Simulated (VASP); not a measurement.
# Be2ZnO3 (P4/mmm) in VASP: relaxation of cell and atoms with PBE

Aim: the relaxation of cell and atoms of Be2ZnO3 with PBE.

Program: VASP 6.6.1. These are calculated values, not measurements. Logs are shortened: lines on timing, memory, paths and dates and some standing lists are left out, and cuts for length are marked.

### 1 The cell of the first run

The structure is tetragonal, space group P4/mmm (No. 123). Conventional cell: a = 3.803 Å, b = 3.803 Å, c = 4.179 Å, α = 90.00°, β = 90.00°, γ = 90.00°. Be (site symmetry mmm) has 2 Zn at 1.90 Å and 4 O at 2.38 Å within 2.5 Å. Zn (site symmetry 4/mmm) has 2 O at 1.42 Å and 4 Be at 1.90 Å within 2.0 Å. Within 3.9 Å of O (site symmetry 4/mmm) lie 12 O at 2.77 to 3.80 Å and 8 Be at 2.83 Å and 8 Zn at 3.41 Å. Within 1.8 Å of O (site symmetry 4mm) lie 1 O at 1.33 Å and 1 Zn at 1.42 Å.

The cell was generated, and may not be a known phase.

### 2 Relaxation of cell and atoms, PBE

The input, INCAR:

```
  PREC = Accurate
  ENCUT = 600
  EDIFF = 1E-7
  ISMEAR = 0
  SIGMA = 0.15
  LREAL = False
  LASPH = True
  NELM = 120
  ALGO = Normal
  ISIF = 3
  LWAVE = False
  LCHARG = False
  GGA = PE
  IBRION = 2
  NSW = 36
  EDIFFG = -0.08
  GGA_COMPAT = False
  NELMIN = 4
```

The input, KPOINTS:

```
regular mesh
0
Gamma
  3 3 3
```

The input, POSCAR:

```
Be2ZnO3
1.0
    3.8033273100      0.0000000000      0.0000000000
    0.0000000000      3.8033273100      0.0000000000
    0.0000000000      0.0000000000      4.1787776900
Be Zn O
2 1 3
Direct
    0.5000000000      0.0000000000      0.5000000000
    0.0000000000      0.5000000000      0.5000000000
    0.0000000000      0.0000000000      0.5000000000
    0.5000000000      0.5000000000      0.0000000000
    0.0000000000      0.0000000000      0.8405881400
    0.0000000000      0.0000000000      0.1594118600
```

Potentials or basis: VASP PAW PBE potentials, release 64 (Be, Zn, O).

The run is started by

```bash
> cat potpaw_PBE.64/Be/POTCAR potpaw_PBE.64/Zn/POTCAR potpaw_PBE.64/O/POTCAR > POTCAR
> mpirun -np 1 vasp_std > vasp.out
```

OUTCAR:

```text
PREC = Accurate
   ENCUT = 600
   EDIFF = 1E-7
   ISMEAR = 0
   LREAL = False
   LASPH = True
   NELM = 120
   ISIF = 3
   GGA = PE
   IBRION = 2
   NSW = 36
   EDIFFG = -0.08
   NELMIN = 4

 ion  position               nearest neighbor table
   1  0.500  0.000  0.500-   3 1.90   3 1.90
   2  0.000  0.500  0.500-   3 1.90   3 1.90
   3  0.000  0.000  0.500-   5 1.42   6 1.42   1 1.90   2 1.90   2 1.90   1 1.90
   4  0.500  0.500  0.000-
   5  0.000  0.000  0.841-   6 1.33   3 1.42
   6  0.000  0.000  0.159-   5 1.33   3 1.42

  LATTYP: Found a simple tetragonal cell.
 ALAT       =     3.8033273100
 C/A-ratio  =     1.0987162948

  Lattice vectors:

 A1 = (   3.8033273100,   0.0000000000,   0.0000000000)
 A2 = (   0.0000000000,   3.8033273100,   0.0000000000)
 A3 = (   0.0000000000,   0.0000000000,   4.1787776900)

Analysis of symmetry for initial positions (statically):
=====================================================================
 Subroutine PRICEL returns:
 Original cell was already a primitive cell.

 Routine SETGRP: Setting up the symmetry group for a
 simple tetragonal supercell.

 Subroutine GETGRP returns: Found 16 space group operations
 (whereof 16 operations were pure point group operations)
 out of a pool of 16 trial point group operations.

The static configuration has the point symmetry D_4h.

Analysis of symmetry for dynamics (positions and initial velocities):
=====================================================================
 Subroutine PRICEL returns:
 Original cell was already a primitive cell.

 Routine SETGRP: Setting up the symmetry group for a
 simple tetragonal supercell.

 Subroutine GETGRP returns: Found 16 space group operations
 (whereof 16 operations were pure point group operations)
 out of a pool of 16 trial point group operations.

The dynamic configuration has the point symmetry D_4h.

 Subroutine INISYM returns: Found 16 space group operations
 (whereof 16 operations are pure point group operations),
 and found     1 'primitive' translations

----------------------------------------------------------------------------------------

                                     Primitive cell

  volume of cell :      60.4473

  direct lattice vectors                    reciprocal lattice vectors
     3.803327310  0.000000000  0.000000000     0.262927673  0.000000000  0.000000000
     0.000000000  3.803327310  0.000000000     0.000000000  0.262927673  0.000000000
     0.000000000  0.000000000  4.178777690     0.000000000  0.000000000  0.239304427

  length of vectors
     3.803327310  3.803327310  4.178777690     0.262927673  0.262927673  0.239304427

  position of ions in fractional coordinates (direct lattice)
     0.500000000  0.000000000  0.500000000
     0.000000000  0.500000000  0.500000000
     0.000000000  0.000000000  0.500000000
     0.500000000  0.500000000  0.000000000
     0.000000000  0.000000000  0.840588140
     0.000000000  0.000000000  0.159411860

  ion indices of the primitive-cell ions
   primitive index   ion index
                 1           1
                 2           2
                 3           3
                 4           4
                 5           5
                 6           6

----------------------------------------------------------------------------------------

 KPOINTS: regular mesh

Automatic generation of k-mesh.
 Grid dimensions read from file:
 generate k-points for:    3    3    3

 Generating k-lattice:

  Cartesian coordinates                     Fractional coordinates (reciprocal lattice)
     0.087642558  0.000000000  0.000000000     0.333333333  0.000000000  0.000000000
     0.000000000  0.087642558  0.000000000     0.000000000  0.333333333  0.000000000
     0.000000000  0.000000000  0.079768142     0.000000000  0.000000000  0.333333333

  Length of vectors
     0.087642558  0.087642558  0.079768142

  Shift w.r.t. Gamma in fractional coordinates (k-lattice)
     0.000000000  0.000000000  0.000000000

 Subroutine IBZKPT returns following result:
 ===========================================

 Found      6 irreducible k-points:

 Following reciprocal coordinates:
            Coordinates               Weight
  0.000000  0.000000  0.000000      1.000000
  0.333333  0.000000  0.000000      4.000000
  0.333333  0.333333  0.000000      4.000000
  0.000000  0.000000  0.333333      2.000000
  0.333333  0.000000  0.333333      8.000000
  0.333333  0.333333  0.333333      8.000000
   k-points           NKPTS =      6   k-points in BZ     NKDIM =      6   number of bands    NBANDS=     21
   number of dos      NEDOS =    301   number of ions     NIONS =      6
   total plane-waves  NPLWV =  32400
   dimension x,y,z NGX =    30 NGY =   30 NGZ =   36
   dimension x,y,z NGXF=    60 NGYF=   60 NGZF=   72
   ions per type =               2   1   3
   NGX,Y,Z   is equivalent  to a cutoff of  13.11, 13.11, 14.32 a.u.
   NGXF,Y,Z  is equivalent  to a cutoff of  26.23, 26.23, 28.64 a.u.
 SYSTEM =  unknown system
   PREC   = accura    normal or accurate (medium, high low for compatibility)
   ISTART =      0    job   : 0-new  1-cont  2-samecut
   ICHARG =      2    charge: 1-file 2-atom 10-const
   ISPIN  =      1    spin polarized calculation?
   LNONCOLLINEAR =      F non collinear calculations
   LSORBIT =      F    spin-orbit coupling
   LASPH  =      T    aspherical Exc in radial PAW
   ENCUT  =  600.0 eV  44.10 Ry    6.64 a.u.   7.60  7.60  8.35*2*pi/ulx,y,z
   NELM   =    120;   NELMIN=  4; NELMDL= -5     # of ELM steps
   EDIFF  = 0.1E-06   stopping-criterion for ELM
   LREAL  =      F    real-space projection
   EDIFFG = -.8E-01   stopping-criterion for IOM
   NSW    =     36    number of steps for IOM
   IBRION =      2    ionic relax: 0-MD 1-quasi-New 2-CG
   NFREE  =      1    steps in history (QN), initial steepest desc. (CG)
   ISIF   =      3    stress and relaxation
   ISYM   =      2    0-nonsym 1-usesym 2-fastsym
   POTIM  = 0.5000    time-step for ionic-motion
   TEBEG  =    0.0;   TEEND  =   0.0 temperature during run
   PSTRESS=    0.0 pullay stress
   NELECT =      34.0000    total number of electrons
   NUPDOWN=      -1.0000    fix difference up-down
   EMIN   =  10.00;   EMAX   =-10.00  energy-range for DOS
   EFERMI =   0.00;   METHOD = LEGACY
   ISMEAR =     0;   SIGMA  =   0.15  broadening in eV -4-tet -1-fermi 0-gaus
   EFERMI_NEDOS =   21; number of points for ismear=-14 and -15
   IALGO  =     38    algorithm
   IMIX   =      4    mixing-type and parameters
     AMIX     =   0.40;   BMIX     =  1.00
     AMIX_MAG =   1.60;   BMIX_MAG =  1.00
  volume/ion in A,a.u.               =      10.07        67.99
  Fermi-wavevector in a.u.,A,eV,Ry     =   1.351374  2.553727 24.847121  1.826212
  Thomas-Fermi vector in A             =   2.478801
   LORBIT       =      0    0 simple, 1 ext, 2 COOP (PROOUT), +10 PAW based schemes
   GGA     = PE    functional components
   LHFCALC =     F    Hartree Fock is set to
   AEXX    =    0.0000 exact exchange contribution
   IVDW    =     0    specifies the selected vdW correction
   LEPSILON=     F    determine dielectric tensor
   LRPA    =     F    only Hartree local field effects (RPA)
 conjugate gradient relaxation of ions
 non-spin polarized calculation
 Gauss-broadening in eV      SIGMA  =   0.15
  energy-cutoff  :      600.00
  volume of cell :       60.45
 maximum number of plane-waves:      2033
 NGX is ok and might be reduce to    30

--------------------------------------- Ionic step        1  -------------------------------------------

 number of electron      34.0000025 magnetization

 Free energy of the ion-electron system (eV)
  ---------------------------------------------------
  ext. energy  EPLUGINS =         0.00000000
  ---------------------------------------------------
  free energy    TOTEN  =        -7.47022401 eV

  energy without entropy =       -7.46753605  energy(sigma->0) =       -7.46888003

 E-fermi :   3.4225     XC(G=0): -10.4764

 val. band max:        3.2667403407   @ k =   0.0000   0.0000   0.0000
 cond. band min:       3.6461306824   @ k =   0.3333   0.3333   0.0000
 fundamental gap:      0.3793903417
 Fermi energy:         3.4225444552

 k-point     1 :       0.0000    0.0000    0.0000
  band No.  band energies     occupation
      1     -22.3329      2.00000
      2     -15.1578      2.00000
      3     -12.2410      2.00000
      4     -12.0413      2.00000
      5      -7.9364      2.00000
      6      -7.9364      2.00000
[... 361 lines left out ...]
  energy  without entropy=       37.9485450830  energy(sigma->0) =       37.92437316

--------------------------------------- Ionic step        3  -------------------------------------------

 number of electron      34.0000152 magnetization

------------------------ aborting loop EDIFF was not reached (unconverged)  ----------------------------

  FORCE on cell =-STRESS in cart. coord.  units (eV):
  Direction    XX          YY          ZZ          XY          YZ          ZX
  --------------------------------------------------------------------------------------
  -------------------------------------------------------------------------------------
  Total     -126.0004558   -126.0004558   1796.2872289      0.0000000     -0.0000000     -0.0000000
  in kB     -452.6695061   -452.6695061   6453.3453270      0.0000000     -0.0000000     -0.0000000
  external PRESSURE =    1849.3354383 kB  Pullay stress =       0.0000000 kB

 VOLUME and BASIS-vectors are now :
 -----------------------------------------------------------------------------
  energy-cutoff  :      600.00
  volume of cell :      445.97
      direct lattice vectors                 reciprocal lattice vectors
     5.711615326  0.000000000 -0.000000000     0.175081819  0.000000000  0.000000000
     0.000000000  5.711615326  0.000000000     0.000000000  0.175081819  0.000000000
    -0.000000000 -0.000000000 13.670473539     0.000000000  0.000000000  0.073150356
[... 12 lines left out ...]
  FREE ENERGIE OF THE ION-ELECTRON SYSTEM (eV)
  ---------------------------------------------------
  free  energy   TOTEN  =       848.3115323837 eV

  energy  without entropy=      848.4148992716  energy(sigma->0) =      848.36321583

[... ionic steps 4 to 20 ...]

--------------------------------------- Ionic step       21  -------------------------------------------

 number of electron      34.0000023 magnetization

------------------------ aborting loop because EDIFF is reached ----------------------------------------

  FORCE on cell =-STRESS in cart. coord.  units (eV):
  Direction    XX          YY          ZZ          XY          YZ          ZX
  --------------------------------------------------------------------------------------
  -------------------------------------------------------------------------------------
  Total       -0.3692686     -0.3692686     -2.1097289      0.0000000      0.0000000     -0.0000000
  in kB       -5.8631838     -5.8631838    -33.4979123      0.0000000      0.0000000     -0.0000000
  external PRESSURE =     -15.0747599 kB  Pullay stress =       0.0000000 kB
[... 65 lines left out ...]
  energy  without entropy=      -14.2925305251  energy(sigma->0) =      -14.34573390

--------------------------------------- Ionic step       23  -------------------------------------------

 number of electron      34.0000015 magnetization

 Free energy of the ion-electron system (eV)
  ---------------------------------------------------
  ext. energy  EPLUGINS =         0.00000000
  ---------------------------------------------------
  free energy    TOTEN  =       -14.40121739 eV

  energy without entropy =      -14.29349884  energy(sigma->0) =      -14.34735811

 E-fermi :  -0.6771     XC(G=0):  -8.3340

 val. band max:       -0.6978155931   @ k =   0.0000   0.0000   0.0000
 cond. band min:      -0.6512281681   @ k =   0.3333   0.3333   0.3333
 fundamental gap:      0.0465874249
 Fermi energy:        -0.6771222706

 k-point     1 :       0.0000    0.0000    0.0000
  band No.  band energies     occupation
      1     -19.1271      2.00000
      2     -17.4197      2.00000
      3     -15.6639      2.00000
      4      -9.5178      2.00000
      5      -9.2266      2.00000
      6      -8.9626      2.00000
[... 166 lines left out ...]
  FREE ENERGIE OF THE ION-ELECTRON SYSTEM (eV)
  ---------------------------------------------------
  free  energy   TOTEN  =       -14.4012173941 eV

  energy  without entropy=      -14.2934988352  energy(sigma->0) =      -14.34735811

 reached required accuracy - stopping structural energy minimisation
```

It took 7.6 min on 1 thread of Intel Xeon 8481C, shared host; peak memory 0.18 GiB.

Results:

```
Free energy                           : -14.4012 eV
Relaxed volume                        : 16.57 Å³/atom
Relaxed cell                          : a = 4.298 Å, b = 4.298 Å, c = 5.383 Å, α = 90.00°, β = 90.00°, γ = 90.00°
Space group after relaxing (to 0.1 Å) : P4/mmm (No. 123)
Pressure after relaxing               : 0.0 GPa
Largest force after relaxing          : 0.021 eV/Å
Band gap on the k mesh                : zero (bands 17 and 18 overlap by 0.16 eV)
```

Forces in eV/Å, atoms in the order of the input:
```
Be   0.000  0.000  0.000
Be   0.000  0.000  0.000
Zn   0.000  0.000  0.000
O    0.000  0.000  0.000
O    0.000  0.000  0.021
O    0.000  0.000 -0.021
```

Stress tensor (GPa, compression positive):
```
-0.11  0.00  0.00
 0.00 -0.11  0.00
 0.00  0.00  0.27
```

Final structure:
```
Be Zn O
1.0
     4.29754    0.00000    0.00000
     0.00000    4.29754    0.00000
     0.00000    0.00000    5.38289
Be Zn O
2 1 3
Direct
  0.50000 0.00000 0.50000
  0.00000 0.50000 0.50000
  0.00000 0.00000 0.50000
  0.50000 0.50000 0.00000
  0.00000 0.00000 0.18151
  0.00000 0.00000 0.81849
```

Levels at points of the mesh, in eV from the Fermi level:
| k point | band 15 | band 16 | band 17 | band 18 | band 19 | band 20 |
| --- | --- | --- | --- | --- | --- | --- |
| (0.00, 0.00, 0.00) | -0.92 | -0.40 | -0.02 | -0.02 | 0.68 | 0.68 |

Caveat: the k points lie up to 0.49 Å⁻¹ apart in the final cell; the volume moved by over 15 % at a fixed basis, so the end points are rough; semilocal functionals underestimate gaps, and a narrow one can read as zero.

The gap in the log of VASP goes by the Fermi energy; the results here count the filled bands.